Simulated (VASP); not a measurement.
Here is a VASP 6.6.1 calculation.

File INCAR:

```
  PREC = Accurate
  ENCUT = 600
  EDIFF = 1E-6
  ISMEAR = 0
  SIGMA = 0.02
  LREAL = False
  LASPH = True
  NELM = 60
  ALGO = Normal
  ISIF = 3
  LWAVE = False
  LCHARG = False
  GGA = PE
  IBRION = 2
  NSW = 100
  EDIFFG = -0.01
```

Contents of KPOINTS:

```
regular mesh
0
Gamma
  8 8 8
```

The input POSCAR:

```
CaO
1.0
    0.0000000000      2.4153706272      2.4153706272
    2.4153706272      0.0000000000      2.4153706272
    2.4153706272      2.4153706272      0.0000000000
Ca O
1 1
Direct
    0.0000000000      0.0000000000      0.0000000000
    0.5000000000      0.5000000000      0.5000000000
```

Potentials or basis: VASP PAW PBE potentials, release 64 (Ca_sv, O).

Launch:

```console
$ cat potpaw_PBE.64/Ca_sv/POTCAR potpaw_PBE.64/O/POTCAR > POTCAR
$ mpirun -np 1 vasp_std > vasp.out
```

**Question.** What does it give for the relaxed volume?

**Answer.** 14.15 Å³/atom.

**Question.** Predict the band gap on the k mesh.

**Answer.** 3.64 eV (least direct gap 4.02 eV).

**Question.** Predict the space group after relaxing (to 0.1 Å).

**Answer.** Fm-3m (No. 225).

**Question.** Estimate the relaxed cell.

**Answer.** a = 3.421 Å, b = 3.421 Å, c = 3.421 Å, α = 60.00°, β = 60.00°, γ = 60.00°.

Final structure:
```cif
data_structure
_symmetry_space_group_name_H-M 'P 1'
_symmetry_Int_Tables_number 1
_cell_length_a 3.4208
_cell_length_b 3.4208
_cell_length_c 3.4208
_cell_angle_alpha 60.000
_cell_angle_beta 60.000
_cell_angle_gamma 60.000
_cell_volume 28.31
loop_
_atom_site_label
_atom_site_type_symbol
_atom_site_fract_x
_atom_site_fract_y
_atom_site_fract_z
_atom_site_occupancy
Ca1 Ca 0.00000 0.00000 0.00000 1
O1 O 0.50000 0.50000 0.50000 1
```

A k mesh can miss the band edges.

Run time: the PBE cell relaxation behind this (2 atoms in its input) took 13 s of wall time on one MPI rank of Intel Xeon 6975P-C (Granite Rapids). The host was shared, so the time is rough.
